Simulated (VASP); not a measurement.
# CoO (Fm-3m) in VASP: further runs

Runs on CoO. Level: PBE. Tasks: relaxation of cell and atoms, single point.

All numbers are computed with VASP 6.6.1; they aren't measurements. Logs are shortened: lines on timing, memory, paths and dates and some standing lists are left out, and cuts for length are marked.

### Step 1. The cell of the first run

It takes space group Fm-3m (No. 225, cubic). The conventional cell has a = 4.102 Å, b = 4.102 Å, c = 4.102 Å, α = 90.00°, β = 90.00°, γ = 90.00°. Co (site symmetry m-3m) has 6 O at 2.05 Å within 2.7 Å. O (site symmetry m-3m) has 6 Co at 2.05 Å within 2.7 Å.

### Step 2. Relaxation of cell and atoms, PBE

File INCAR:

```
SYSTEM = CoO
PREC = Accurate ; ENCUT = 600
EDIFF = 1E-7 ; ISMEAR = 0
SIGMA = 0.1 ; LREAL = .False.
LASPH = .True. ; NELM = 120
ALGO = Normal ; ISIF = 3
LWAVE = .False. ; LCHARG = .False.
GGA = PE ; IBRION = 2
NSW = 100 ; EDIFFG = -0.002
GGA_COMPAT = .False. ; NELMIN = 4
```

File KPOINTS:

```
regular mesh
0
Gamma
  18 18 18
  0 0 0
```

File POSCAR:

```
CoO
1.0
    0.0000000000      2.0507670433      2.0507670433
    2.0507670433      0.0000000000      2.0507670433
    2.0507670433      2.0507670433      0.0000000000
Co O
1 1
Direct
    0.0000000000      0.0000000000      0.0000000000
    0.5000000000      0.5000000000      0.5000000000
```

Potentials or basis: VASP PAW PBE potentials, release 64 (Co, O).

Started as:

```bash
cat potpaw_PBE.64/Co/POTCAR potpaw_PBE.64/O/POTCAR > POTCAR
mpirun -np 1 vasp_std > vasp.out
```

OUTCAR:

```text
SYSTEM = CoO
   PREC = Accurate
   ENCUT = 600
   EDIFF = 1E-7
   ISMEAR = 0
   LREAL = .False.
   LASPH = .True.
   NELM = 120
   ISIF = 3
   GGA = PE
   IBRION = 2
   NSW = 100
   EDIFFG = -0.002
   NELMIN = 4

 ion  position               nearest neighbor table
   1  0.000  0.000  0.000-   2 2.05   2 2.05   2 2.05   2 2.05   2 2.05   2 2.05
   2  0.500  0.500  0.500-   1 2.05   1 2.05   1 2.05   1 2.05   1 2.05   1 2.05

  LATTYP: Found a face centered cubic cell.
 ALAT       =     4.1015340866

  Lattice vectors:

 A1 = (   0.0000000000,   2.0507670433,   2.0507670433)
 A2 = (   2.0507670433,   0.0000000000,   2.0507670433)
 A3 = (   2.0507670433,   2.0507670433,   0.0000000000)

Analysis of symmetry for initial positions (statically):
=====================================================================
 Subroutine PRICEL returns:
 Original cell was already a primitive cell.

 Routine SETGRP: Setting up the symmetry group for a
 face centered cubic supercell.

 Subroutine GETGRP returns: Found 48 space group operations
 (whereof 48 operations were pure point group operations)
 out of a pool of 48 trial point group operations.

The static configuration has the point symmetry O_h .

Analysis of symmetry for dynamics (positions and initial velocities):
=====================================================================
 Subroutine PRICEL returns:
 Original cell was already a primitive cell.

 Routine SETGRP: Setting up the symmetry group for a
 face centered cubic supercell.

 Subroutine GETGRP returns: Found 48 space group operations
 (whereof 48 operations were pure point group operations)
 out of a pool of 48 trial point group operations.

The dynamic configuration has the point symmetry O_h .

 Subroutine INISYM returns: Found 48 space group operations
 (whereof 48 operations are pure point group operations),
 and found     1 'primitive' translations

----------------------------------------------------------------------------------------

                                     Primitive cell

  volume of cell :      17.2496

  direct lattice vectors                    reciprocal lattice vectors
     0.000000000  2.050767043  2.050767043    -0.243811213  0.243811213  0.243811213
     2.050767043  0.000000000  2.050767043     0.243811213 -0.243811213  0.243811213
     2.050767043  2.050767043  0.000000000     0.243811213  0.243811213 -0.243811213

  length of vectors
     2.900222566  2.900222566  2.900222566     0.422293408  0.422293408  0.422293408

[... 102 lines left out ...]
  Fermi-wavevector in a.u.,A,eV,Ry     =   1.562592  2.952871 33.221259  2.441694
  Thomas-Fermi vector in A             =   2.665488
   LORBIT       =      0    0 simple, 1 ext, 2 COOP (PROOUT), +10 PAW based schemes
   GGA     = PE    functional components
   LHFCALC =     F    Hartree Fock is set to
   AEXX    =    0.0000 exact exchange contribution
   IVDW    =     0    specifies the selected vdW correction
   LEPSILON=     F    determine dielectric tensor
   LRPA    =     F    only Hartree local field effects (RPA)
 conjugate gradient relaxation of ions
 non-spin polarized calculation
 Gauss-broadening in eV      SIGMA  =   0.10
  energy-cutoff  :      600.00
  volume of cell :       17.25
 maximum number of plane-waves:       589
   NGX = 11   NGY = 11   NGZ = 11

--------------------------------------- Ionic step        1  -------------------------------------------

 number of electron      15.0000002 magnetization

 Free energy of the ion-electron system (eV)
  ---------------------------------------------------
  ext. energy  EPLUGINS =         0.00000000
  ---------------------------------------------------
  free energy    TOTEN  =       -12.72371134 eV

  energy without entropy =      -12.71120862  energy(sigma->0) =      -12.71745998

------------------------ aborting loop because EDIFF is reached ----------------------------------------

  FORCE on cell =-STRESS in cart. coord.  units (eV):
  Direction    XX          YY          ZZ          XY          YZ          ZX
  --------------------------------------------------------------------------------------
  -------------------------------------------------------------------------------------
  Total       -0.0178609     -0.0178609     -0.0178609     -0.0000000     -0.0000000      0.0000000
  in kB       -1.6589548     -1.6589548     -1.6589548     -0.0000000     -0.0000000      0.0000000
  external PRESSURE =      -1.6589548 kB  Pullay stress =       0.0000000 kB
[... 59 lines left out ...]
--------------------------------------- Ionic step        3  -------------------------------------------

 number of electron      15.0000002 magnetization

 Free energy of the ion-electron system (eV)
  ---------------------------------------------------
  ext. energy  EPLUGINS =         0.00000000
  ---------------------------------------------------
  free energy    TOTEN  =       -12.72371406 eV

  energy without entropy =      -12.71122740  energy(sigma->0) =      -12.71747073

 E-fermi :   9.4524     XC(G=0): -13.0883

 val. band max:        9.4495059238   @ k =   0.4444   0.4444   0.0000
 cond. band min:       9.4525170991   @ k =   0.3333   0.1667   0.0000
 fundamental gap:      0.0030111753
 Fermi energy:         9.4524272714

 k-point     1 :       0.0000    0.0000    0.0000
  band No.  band energies     occupation
      1     -11.9611      2.00000
      2       5.6258      2.00000
      3       5.6258      2.00000
      4       5.6258      2.00000
      5       7.7348      2.00000
      6       7.7348      2.00000
      7       7.7348      2.00000
      8       8.1987      2.00000
      9       8.1988      2.00000
     10      11.3727      0.00000
     11      26.8216      0.00000
[... 309 lines left out ...]
 k-point    24 :      -0.2222    0.0556    0.0000
  band No.  band energies     occupation
      1     -11.3034      2.00000
      2       2.6747      2.00000
      3       4.0878      2.00000
      4       4.2734      2.00000
      5       8.1668      2.00000
      6       8.2529      2.00000
      7       8.5010      2.00000
      8       9.5641      0.11433
      9      10.1920      0.00000
     10      14.0090      0.00000
     11      22.2729      0.00000

 [... further k-points ...]

------------------------ aborting loop because EDIFF is reached ----------------------------------------

  FORCE on cell =-STRESS in cart. coord.  units (eV):
  Direction    XX          YY          ZZ          XY          YZ          ZX
  --------------------------------------------------------------------------------------
  -------------------------------------------------------------------------------------
  Total       -0.0002604     -0.0002604     -0.0002604     -0.0000000      0.0000000     -0.0000000
  in kB       -0.0241939     -0.0241939     -0.0241939     -0.0000000      0.0000000     -0.0000000
  external PRESSURE =      -0.0241939 kB  Pullay stress =       0.0000000 kB
[... 17 lines left out ...]
  FREE ENERGIE OF THE ION-ELECTRON SYSTEM (eV)
  ---------------------------------------------------
  free  energy   TOTEN  =       -12.7237140614 eV

  energy  without entropy=      -12.7112273984  energy(sigma->0) =      -12.71747073

 reached required accuracy - stopping structural energy minimisation
```

Wall time 57 s (1 thread of Intel Xeon 8481C, shared host); peak memory 0.19 GiB.

What came out:

- Free energy: -12.7237 eV
- Relaxed volume: 8.62 Å³/atom
- Relaxed cell: a = 2.900 Å, b = 2.900 Å, c = 2.900 Å, α = 60.00°, β = 60.00°, γ = 60.00°
- Space group after relaxing (to 0.1 Å): Fm-3m (No. 225)
- Energy gained by relaxing: 0.0 meV/atom
- Ionic steps: 3
- Pressure after relaxing: 0.0 GPa
- Band gap on the k mesh: zero (an odd number of electrons rules out a gap without spin polarisation)

Final structure:
```cif
data_structure
_symmetry_space_group_name_H-M 'P 1'
_symmetry_Int_Tables_number 1
_cell_length_a 2.8998
_cell_length_b 2.8998
_cell_length_c 2.8998
_cell_angle_alpha 60.000
_cell_angle_beta 60.000
_cell_angle_gamma 60.000
_cell_volume 17.24
loop_
_atom_site_label
_atom_site_type_symbol
_atom_site_fract_x
_atom_site_fract_y
_atom_site_fract_z
_atom_site_occupancy
Co1 Co 0.00000 0.00000 0.00000 1
O1 O 0.50000 0.50000 0.50000 1
```

Caveat: an odd number of electrons without spin polarisation forces a metal; a magnetic or distorted state may lie lower; the run has no spin polarisation; semilocal functionals often make such compounds metallic where correlation or magnetic order opens a gap, which also shifts bond lengths. Spin polarisation is off, so any magnetic state and its effect on volume and gap are missing.

### Step 3. Single point, PBE

File INCAR:

```
ALGO = Normal ; EDIFF = 1E-6
ENCUT = 600 ; GGA = PE
GGA_COMPAT = False ; ISIF = 2
ISMEAR = 0 ; LASPH = True
LCHARG = True ; LELF = True
LREAL = False ; LVHAR = True
LWAVE = False ; NBANDS = 14
NELM = 120 ; PREC = Accurate
SIGMA = 0.1
```

File KPOINTS:

```
k-points
0
Gamma
  8 8 8
```

POSCAR is that of step 2.

Potentials or basis: VASP PAW PBE potentials, release 64 (Co, O).

Started as:

```bash
cat potpaw_PBE.64/Co/POTCAR potpaw_PBE.64/O/POTCAR > POTCAR
mpirun -np 1 vasp_std > vasp.out
```

Run time: 6.8 s. Hardware: 1 thread of Intel Xeon (Emerald Rapids), shared host; peak memory 0.14 GiB.

Results (log left out):

- Free energy: -12.7310 eV
- Pressure: -0.2 GPa
- Band gap on the k mesh: zero (an odd number of electrons rules out a gap without spin polarisation)

Levels at points of the mesh, in eV from the Fermi level:
```
           k point  band 6  band 7  band 8  band 9  band 10  band 11
(0.00, 0.00, 0.00)   -1.74   -1.74   -1.27   -1.27     1.89    17.34
(0.50, 0.00, 0.00)   -0.65   -0.30    1.78    1.78     5.55    10.67
(0.50, 0.50, 0.00)   -0.76   -0.30   -0.30   -0.09     7.27    10.59
```

Caveat: an odd number of electrons without spin polarisation forces a metal; a magnetic or distorted state may lie lower; the run has no spin polarisation; semilocal functionals often make such compounds metallic where correlation or magnetic order opens a gap, which also shifts bond lengths.

### Step 4. Single point, PBE

This run uses another cell than the first one, of 9.68 Å³/atom.

File INCAR:

```
SYSTEM = CoO
PREC = Accurate
ENCUT = 600
EDIFF = 1E-6
ISMEAR = 0
SIGMA = 0.1
LREAL = .False.
LASPH = .True.
NELM = 120
ALGO = Normal
ISIF = 2
LWAVE = .False.
LCHARG = .True.
GGA = PE
LELF = .True.
LVHAR = .True.
NBANDS = 14
GGA_COMPAT = .False.
```

File KPOINTS:

```
regular mesh
0
Gamma
  8 8 8
  0 0 0
```

File POSCAR:

```
CoO
1.0
    0.0000000000      2.1315000000      2.1315000000
    2.1315000000      0.0000000000      2.1315000000
    2.1315000000      2.1315000000      0.0000000000
Co O
1 1
Direct
    0.0000000000      0.0000000000      0.0000000000
    0.5000000000      0.5000000000      0.5000000000
```

Started as:

```bash
cat potpaw_PBE.64/Co/POTCAR potpaw_PBE.64/O/POTCAR > POTCAR
mpirun -np 1 vasp_std > vasp.out
```

Run time: 6.7 s. Hardware: 1 thread of Intel Xeon 8481C, shared host; peak memory 0.14 GiB.

The run converged. Its results:

* Free energy: -12.5852 eV
* Pressure: -20.3 GPa
* Band gap on the k mesh: zero (an odd number of electrons rules out a gap without spin polarisation)

Levels at points of the mesh, in eV from the Fermi level:
| k point | band 4 | band 5 | band 6 | band 7 | band 8 | band 9 | band 10 | band 11 | band 12 | band 13 |
| --- | --- | --- | --- | --- | --- | --- | --- | --- | --- | --- |
| (0.00, 0.00, 0.00) | -3.30 | -1.35 | -1.35 | -1.35 | -0.98 | -0.98 | 1.33 | 17.07 | 18.66 | 18.66 |
| (0.50, 0.00, 0.00) | -5.30 | -0.47 | -0.47 | -0.19 | 1.57 | 1.57 | 5.38 | 9.62 | 13.95 | 13.95 |
| (0.50, 0.50, 0.00) | -4.43 | -2.39 | -0.56 | -0.19 | -0.19 | -0.13 | 6.55 | 9.91 | 12.38 | 16.11 |

Caveat: the cell stands under tension; an odd number of electrons without spin polarisation forces a metal; a magnetic or distorted state may lie lower; the run has no spin polarisation; semilocal functionals often make such compounds metallic where correlation or magnetic order opens a gap, which also shifts bond lengths.

### Step 5. Single point, PBE

File INCAR:

```
  ALGO = Normal
  EDIFF = 1E-6
  ENCUT = 600
  GGA = PE
  GGA_COMPAT = False
  ISIF = 2
  ISMEAR = 0
  LASPH = True
  LCHARG = False
  LREAL = False
  LWAVE = False
  NBANDS = 14
  NELM = 120
  PREC = Accurate
  SIGMA = 0.1
```

File KPOINTS:

```
k-points
0
Gamma
  18 18 18
```

File POSCAR:

```
CoO
1.0
    0.0000000000      2.0510891369      2.0510891369
    2.0510891369      0.0000000000      2.0510891369
    2.0510891369      2.0510891369      0.0000000000
Co O
1 1
Direct
    0.0000000000      0.0000000000      0.0000000000
    0.5000000000      0.5000000000      0.5000000000
```

Started as:

```bash
cat potpaw_PBE.64/Co/POTCAR potpaw_PBE.64/O/POTCAR > POTCAR
mpirun -np 1 vasp_std > vasp.out
```

Run time: 38 s. Hardware: 1 thread of Intel Xeon 8481C, shared host; peak memory 0.19 GiB.

It converged, with:

```
Free energy            : -12.7237 eV
Pressure               : -0.2 GPa
Band gap on the k mesh : zero (an odd number of electrons rules out a gap without spin polarisation)
```

Levels at points of the mesh, in eV from the Fermi level:
| k point | band 4 | band 5 | band 6 | band 7 | band 8 | band 9 | band 10 | band 11 | band 12 | band 13 |
| --- | --- | --- | --- | --- | --- | --- | --- | --- | --- | --- |
| (0.00, 0.00, 0.00) | -3.82 | -1.71 | -1.71 | -1.71 | -1.25 | -1.25 | 1.92 | 17.37 | 19.55 | 19.55 |
| (0.50, 0.00, 0.00) | -6.18 | -0.63 | -0.63 | -0.28 | 1.81 | 1.81 | 5.57 | 10.69 | 14.66 | 14.66 |
| (0.50, 0.50, 0.00) | -5.11 | -3.01 | -0.74 | -0.28 | -0.28 | -0.07 | 7.29 | 10.61 | 12.90 | 17.43 |

Caveat: an odd number of electrons without spin polarisation forces a metal; a magnetic or distorted state may lie lower; the run has no spin polarisation; semilocal functionals often make such compounds metallic where correlation or magnetic order opens a gap, which also shifts bond lengths.

### Step 6. Overview

```csv
task,cell,k mesh,gap on the mesh (eV),pressure (GPa)
relaxation of cell and atoms,"relaxed from a = 2.900 Å, angles 60.0°, 2 atoms",18 × 18 × 18,none,0.0
single point,"a = 2.900 Å, angles 60.0°, 2 atoms",8 × 8 × 8,none,-0.2
single point,"a = 3.014 Å, angles 60.0°, 2 atoms",8 × 8 × 8,none,-20.3
single point,"a = 2.901 Å, angles 60.0°, 2 atoms",18 × 18 × 18,none,-0.2
```

Alike in all rows: level PBE; potentials or basis VASP PAW PBE potentials, release 64 (Co, O); no spin polarisation; cutoff (eV) 600; smearing gaussian 0.1 eV.

Caveats: an odd number of electrons without spin polarisation forces a metal; a magnetic or distorted state may lie lower; the run has no spin polarisation; semilocal functionals often make such compounds metallic where correlation or magnetic order opens a gap, which also shifts bond lengths; the cell stands under tension (at least some runs).

Total energies depend on the potentials used, so only differences within one code and one set of settings carry meaning.

The gap in the log of VASP goes by the Fermi energy; the results here count the filled bands.